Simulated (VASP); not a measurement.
# Ti2Tl (P6/mmm) in VASP: relaxation of cell and atoms with PBE

Aim: the relaxation of cell and atoms of Ti2Tl with PBE.

Program: VASP 6.6.1. These are calculated values, not measurements. Logs are shortened: lines on timing, memory, paths and dates and some standing lists are left out, and cuts for length are marked.

### Step 1. The cell of the first run

Symmetry: P6/mmm, No. 191, hexagonal system. Conventional cell: a = 4.746 Å, b = 4.746 Å, c = 2.921 Å, α = 90.00°, β = 90.00°, γ = 120.00°. Ti (site symmetry -6m2) has 5 Ti at 2.74 to 2.92 Å and 6 Tl at 3.11 Å within 3.6 Å. Within 3.8 Å of Tl (site symmetry 6/mmm) lie 2 Tl at 2.92 Å and 12 Ti at 3.11 Å.

### Step 2. Relaxation of cell and atoms, PBE

Contents of INCAR:

```
SYSTEM = Ti2Tl
ALGO = Fast ; EDIFF = 1E-6
EDIFFG = -0.01 ; ENCUT = 600
GGA = PE ; IBRION = 2
ISIF = 3 ; ISMEAR = 0
LASPH = .TRUE. ; LCHARG = .FALSE.
LREAL = .FALSE. ; LWAVE = .FALSE.
NELM = 100 ; NSW = 100
PREC = Accurate ; SIGMA = 0.1
```

Contents of KPOINTS:

```
k-points
0
G
  12 12 16
  0 0 0
```

Contents of POSCAR:

```
Ti2Tl
1.0
    4.7463143017      0.0000000000      0.0000000000
   -2.3731571509      4.1104287596      0.0000000000
    0.0000000000      0.0000000000      2.9211918812
Ti Tl
2 1
Direct
    0.3333333333      0.6666666667      0.5000000000
    0.6666666667      0.3333333333      0.5000000000
    0.0000000000      0.0000000000      0.0000000000
```

Potentials or basis: VASP PAW PBE potentials, release 64 (Ti_sv, Tl_d).

Launch:

```bash
cat potpaw_PBE.64/Ti_sv/POTCAR potpaw_PBE.64/Tl_d/POTCAR > POTCAR
mpirun -np 1 vasp_std > vasp.out
```

OUTCAR:

```text
SYSTEM = Ti2Tl
   EDIFF = 1E-6
   EDIFFG = -0.01
   ENCUT = 600
   GGA = PE
   IBRION = 2
   ISIF = 3
   ISMEAR = 0
   LASPH = .TRUE.
   LREAL = .FALSE.
   NELM = 100
   NSW = 100
   PREC = Accurate

 ion  position               nearest neighbor table
   1  0.333  0.667  0.500-   2 2.74   2 2.74   2 2.74   3 3.11   3 3.11   3 3.11   3 3.11   3 3.11
                             3 3.11
   2  0.667  0.333  0.500-   1 2.74   1 2.74   1 2.74   3 3.11   3 3.11   3 3.11   3 3.11   3 3.11
                             3 3.11
   3  0.000  0.000  0.000-   1 3.11   2 3.11   1 3.11   2 3.11   2 3.11   2 3.11   1 3.11   1 3.11
                             2 3.11   2 3.11   1 3.11   1 3.11

  LATTYP: Found a hexagonal cell.
 ALAT       =     4.7463143017
 C/A-ratio  =     0.6154653265

  Lattice vectors:

 A1 = (   4.7463143017,   0.0000000000,   0.0000000000)
 A2 = (  -2.3731571509,   4.1104287596,   0.0000000000)
 A3 = (   0.0000000000,   0.0000000000,   2.9211918812)

Analysis of symmetry for initial positions (statically):
=====================================================================
 Subroutine PRICEL returns:
 Original cell was already a primitive cell.

 Routine SETGRP: Setting up the symmetry group for a
 hexagonal supercell.

 Subroutine GETGRP returns: Found 24 space group operations
 (whereof 24 operations were pure point group operations)
 out of a pool of 24 trial point group operations.

The static configuration has the point symmetry D_6h.

Analysis of symmetry for dynamics (positions and initial velocities):
=====================================================================
 Subroutine PRICEL returns:
 Original cell was already a primitive cell.

 Routine SETGRP: Setting up the symmetry group for a
 hexagonal supercell.

 Subroutine GETGRP returns: Found 24 space group operations
 (whereof 24 operations were pure point group operations)
 out of a pool of 24 trial point group operations.

The dynamic configuration has the point symmetry D_6h.

 Subroutine INISYM returns: Found 24 space group operations
 (whereof 24 operations are pure point group operations),
 and found     1 'primitive' translations

----------------------------------------------------------------------------------------

                                     Primitive cell

  volume of cell :      56.9907

  direct lattice vectors                    reciprocal lattice vectors
     4.746314302  0.000000000  0.000000000     0.210689798  0.121641811  0.000000000
    -2.373157151  4.110428760  0.000000000     0.000000000  0.243283623  0.000000000
     0.000000000  0.000000000  2.921191881     0.000000000  0.000000000  0.342326023

  length of vectors
     4.746314302  4.746314302  2.921191881     0.243283623  0.243283623  0.342326023

  position of ions in fractional coordinates (direct lattice)
     0.333333333  0.666666667  0.500000000
     0.666666667  0.333333333  0.500000000
     0.000000000  0.000000000  0.000000000

  ion indices of the primitive-cell ions
   primitive index   ion index
                 1           1
                 2           2
                 3           3

----------------------------------------------------------------------------------------

 KPOINTS: k-points

Automatic generation of k-mesh.
 Grid dimensions read from file:
 generate k-points for:   12   12   16

 Generating k-lattice:

  Cartesian coordinates                     Fractional coordinates (reciprocal lattice)
     0.017557483  0.010136818  0.000000000     0.083333333  0.000000000  0.000000000
     0.000000000  0.020273635  0.000000000     0.000000000  0.083333333  0.000000000
     0.000000000  0.000000000  0.021395376     0.000000000  0.000000000  0.062500000

  Length of vectors
     0.020273635  0.020273635  0.021395376

  Shift w.r.t. Gamma in fractional coordinates (k-lattice)
     0.000000000  0.000000000  0.000000000

 Subroutine IBZKPT returns following result:
 ===========================================

 Found    171 irreducible k-points:

 Following reciprocal coordinates:
            Coordinates               Weight
  0.000000  0.000000  0.000000      1.000000
  0.083333  0.000000  0.000000      6.000000
  0.166667  0.000000  0.000000      6.000000
  0.250000  0.000000  0.000000      6.000000
  0.333333  0.000000  0.000000      6.000000
  0.416667  0.000000  0.000000      6.000000
[... 16 lines left out ...]
  0.250000  0.000000  0.062500     12.000000
  0.333333  0.000000  0.062500     12.000000
 [... further k-points ...]
   k-points           NKPTS =    171   k-points in BZ     NKDIM =    171   number of bands    NBANDS=     22
   number of dos      NEDOS =    301   number of ions     NIONS =      3
   total plane-waves  NPLWV =  38400
   dimension x,y,z NGX =    40 NGY =   40 NGZ =   24
   dimension x,y,z NGXF=    80 NGYF=   80 NGZF=   48
   ions per type =               2   1
   NGX,Y,Z   is equivalent  to a cutoff of  14.01, 14.01, 13.66 a.u.
   NGXF,Y,Z  is equivalent  to a cutoff of  28.02, 28.02, 27.32 a.u.
 SYSTEM =  Ti2Tl
   PREC   = accura    normal or accurate (medium, high low for compatibility)
   ISTART =      0    job   : 0-new  1-cont  2-samecut
   ICHARG =      2    charge: 1-file 2-atom 10-const
   ISPIN  =      1    spin polarized calculation?
   LNONCOLLINEAR =      F non collinear calculations
   LSORBIT =      F    spin-orbit coupling
   LASPH  =      T    aspherical Exc in radial PAW
   ENCUT  =  600.0 eV  44.10 Ry    6.64 a.u.   9.48  9.48  5.83*2*pi/ulx,y,z
   NELM   =    100;   NELMIN=  2; NELMDL= -5     # of ELM steps
   EDIFF  = 0.1E-05   stopping-criterion for ELM
   LREAL  =      F    real-space projection
   EDIFFG = -.1E-01   stopping-criterion for IOM
   NSW    =    100    number of steps for IOM
   IBRION =      2    ionic relax: 0-MD 1-quasi-New 2-CG
   NFREE  =      1    steps in history (QN), initial steepest desc. (CG)
   ISIF   =      3    stress and relaxation
   ISYM   =      2    0-nonsym 1-usesym 2-fastsym
   POTIM  = 0.5000    time-step for ionic-motion
   TEBEG  =    0.0;   TEEND  =   0.0 temperature during run
   PSTRESS=    0.0 pullay stress
   NELECT =      37.0000    total number of electrons
   NUPDOWN=      -1.0000    fix difference up-down
   EMIN   =  10.00;   EMAX   =-10.00  energy-range for DOS
   EFERMI =   0.00;   METHOD = LEGACY
   ISMEAR =     0;   SIGMA  =   0.10  broadening in eV -4-tet -1-fermi 0-gaus
   EFERMI_NEDOS =   21; number of points for ismear=-14 and -15
   IALGO  =     68    algorithm
   IMIX   =      4    mixing-type and parameters
     AMIX     =   0.40;   BMIX     =  1.00
     AMIX_MAG =   1.60;   BMIX_MAG =  1.00
  volume/ion in A,a.u.               =      19.00       128.20
  Fermi-wavevector in a.u.,A,eV,Ry     =   1.417558  2.678796 27.340508  2.009471
  Thomas-Fermi vector in A             =   2.538776
   LORBIT       =      0    0 simple, 1 ext, 2 COOP (PROOUT), +10 PAW based schemes
   GGA     = PE    functional components
   LHFCALC =     F    Hartree Fock is set to
   AEXX    =    0.0000 exact exchange contribution
   IVDW    =     0    specifies the selected vdW correction
   LEPSILON=     F    determine dielectric tensor
   LRPA    =     F    only Hartree local field effects (RPA)
 conjugate gradient relaxation of ions
 non-spin polarized calculation
 RMM-DIIS sequential band-by-band and
 Gauss-broadening in eV      SIGMA  =   0.10
  energy-cutoff  :      600.00
  volume of cell :       56.99
 maximum number of plane-waves:      1938
 NGX is ok and might be reduce to    40

--------------------------------------- Ionic step        1  -------------------------------------------

 number of electron      37.0000002 magnetization

 Free energy of the ion-electron system (eV)
  ---------------------------------------------------
  ext. energy  EPLUGINS =         0.00000000
  ---------------------------------------------------
  free energy    TOTEN  =       -17.07292962 eV

  energy without entropy =      -17.04373468  energy(sigma->0) =      -17.05833215

------------------------ aborting loop because EDIFF is reached ----------------------------------------

  FORCE on cell =-STRESS in cart. coord.  units (eV):
  Direction    XX          YY          ZZ          XY          YZ          ZX
  --------------------------------------------------------------------------------------
  -------------------------------------------------------------------------------------
  Total        0.0609199      0.0609199     -0.0003408     -0.0000000     -0.0000000      0.0000000
  in kB        1.7126387      1.7126387     -0.0095795     -0.0000000     -0.0000000      0.0000000
  external PRESSURE =       1.1385660 kB  Pullay stress =       0.0000000 kB
[... 96 lines left out ...]
  energy  without entropy=      -17.0438109810  energy(sigma->0) =      -17.05842373

--------------------------------------- Ionic step        4  -------------------------------------------

 number of electron      37.0000002 magnetization

 Free energy of the ion-electron system (eV)
  ---------------------------------------------------
  ext. energy  EPLUGINS =         0.00000000
  ---------------------------------------------------
  free energy    TOTEN  =       -17.07303943 eV

  energy without entropy =      -17.04382233  energy(sigma->0) =      -17.05843088

 E-fermi :   8.7550     XC(G=0): -11.5045

 val. band max:        8.7516276828   @ k =   0.0833   0.0833   0.1250
 cond. band min:       8.7569770600   @ k =   0.0000   0.0000   0.1875
 fundamental gap:      0.0053493771
 Fermi energy:         8.7549897034

 k-point     1 :       0.0000    0.0000    0.0000
  band No.  band energies     occupation
      1     -47.9890      2.00000
      2     -47.8684      2.00000
      3     -24.4103      2.00000
      4     -24.4103      2.00000
      5     -24.0914      2.00000
      6     -24.0119      2.00000
[... 574 lines left out ...]
      6     -24.0774      2.00000
[... 14 lines left out ...]
     21      10.3732      0.00000
     22      10.4187      0.00000

 [... further k-points ...]

------------------------ aborting loop because EDIFF is reached ----------------------------------------

  FORCE on cell =-STRESS in cart. coord.  units (eV):
  Direction    XX          YY          ZZ          XY          YZ          ZX
  --------------------------------------------------------------------------------------
  -------------------------------------------------------------------------------------
  Total        0.0112084      0.0112084     -0.0205947     -0.0000000     -0.0000000      0.0000000
  in kB        0.3147312      0.3147312     -0.5782967     -0.0000000     -0.0000000      0.0000000
  external PRESSURE =       0.0170552 kB  Pullay stress =       0.0000000 kB
[... 18 lines left out ...]
  FREE ENERGIE OF THE ION-ELECTRON SYSTEM (eV)
  ---------------------------------------------------
  free  energy   TOTEN  =       -17.0730394347 eV

  energy  without entropy=      -17.0438223311  energy(sigma->0) =      -17.05843088

 reached required accuracy - stopping structural energy minimisation
```

Wall time 22 min (1 thread of Oxide Virtual Turin-like, shared host); peak memory 0.37 GiB.

Results:

```
Free energy                           : -17.0730 eV
Relaxed volume                        : 19.02 Å³/atom
Relaxed cell                          : a = 4.749 Å, b = 4.749 Å, c = 2.921 Å, α = 90.00°, β = 90.00°, γ = 120.00°
Space group after relaxing (to 0.1 Å) : P6/mmm (No. 191)
Energy gained by relaxing             : 0.0 meV/atom
Ionic steps                           : 4
Pressure after relaxing               : 0.0 GPa
Band gap on the k mesh                : zero (an odd number of electrons rules out a gap without spin polarisation)
```

Step by step:
| step | energy change (eV) | largest force (eV/Å) | pressure (GPa) | volume (Å³) |
| --- | --- | --- | --- | --- |
| 1 | 0.0000 | 0.0000 | 0.11 | 56.99 |
| 2 | -0.0001 | 0.0000 | -0.08 | 57.10 |
| 3 | -0.0001 | 0.0000 | -0.10 | 57.09 |
| 4 | -0.0001 | 0.0000 | 0.00 | 57.06 |

Final structure:
```
Ti Tl
1.0
     4.74912    0.00000    0.00000
    -2.37456    4.11286    0.00000
     0.00000    0.00000    2.92118
Ti Tl
2 1
Direct
  0.33333 0.66667 0.50000
  0.66667 0.33333 0.50000
  0.00000 0.00000 0.00000
```

Caveat: spin-orbit coupling is left out, which moves the levels of the heavy elements.
